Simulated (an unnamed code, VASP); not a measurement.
## Two plane-wave programs on ZnS

INCAR

```
PREC = Accurate
ENCUT = 600
EDIFF = 1E-6
ISMEAR = 0
SIGMA = 0.1
LREAL = F
LASPH = T
NELM = 60
ALGO = Normal
ISIF = 3
LWAVE = F
LCHARG = F
GGA = PE
IBRION = 2
NSW = 90
EDIFFG = -0.04
```

Contents of KPOINTS:

```
Automatic mesh
0
Gamma
  6 6 4
```

POSCAR

```
ZnS
1.0
    3.3234615200      0.0000000000      0.0000000000
   -1.6617307600      2.8782021100      0.0000000000
    0.0000000000      0.0000000000      4.8966809400
Zn S
1 1
Direct
    0.0000000000      0.0000000000      0.5000000000
    0.0000000000      0.0000000000      0.0000000000
```

Input for the unnamed code:

```yaml
crystal:
  lattice:
    - [3.32346152, 0.0, 0.0]
    - [-1.66173076, 2.87820211, 0.0]
    - [0.0, 0.0, 4.89668094]
  atoms:
    - { symbol: Zn, position: [0.0, 0.0, 0.5] }
    - { symbol: S, position: [0.0, 0.0, 0.0] }
basis:
  ecutwfc: 420
kpoints:
  mp_grid: { grid: [6, 6, 4] }
hamiltonian:
  xc: pbe
scf:
  occupations: { method: gaussian, width: 0.1 }
  lower_state_search: "off"
output:
  forces: true
  stress: true
  eigenvalues: true
relax:
  adjacent_minimum: "off"
  f_tol: 0.04
  max_steps: 70
  cell: { stress_tol: 0.4 }
```

Alike in both runs: task relaxation of cell and atoms; functional PBE; k mesh 6 × 6 × 4; occupations gaussian, width 0.1 eV; no spin polarisation.

```csv
,VASP,unnamed code
version,VASP 6.6.1,unnamed code
potentials or method,"VASP PAW PBE potentials, release 64 (Zn, S), cutoff 600 eV","scalar-relativistic, plane waves, PAW"
valence electrons in the cell,18,18
```

|  | VASP | unnamed code | unnamed code less VASP |
| --- | --- | --- | --- |
| relaxed volume (Å³/atom) | 43.63 | 16.83 | -26.806 |
| relaxed cell length with the largest relative difference (Å) | 4.913 | 2.618 | -2.2950 |

One of these differences is far larger than is usual between the two programs; its cause wasn't traced.

Noted on VASP's run: the volume moved by over 15 %.

How long it took:

|  | unnamed code | VASP |
| --- | --- | --- |
| wall time | 14 s | not given |
| run on | 1 thread | 1 core |
| processor | Arm Neoverse V2 | AMD EPYC 9R45 (Zen 5) |
| launch command | `dft run input.yaml --threads 1 --pin off --max-ram 2560MiB --backend cpu --events-out ev --progress --plain --runs-dir out` | `mpirun -np 1 vasp_std > vasp.out` |

Each time is that of a single run on a host shared with other jobs, which can slow it. The unnamed code's time covers its whole relaxation, of 12 steps. The unnamed code was a development build.
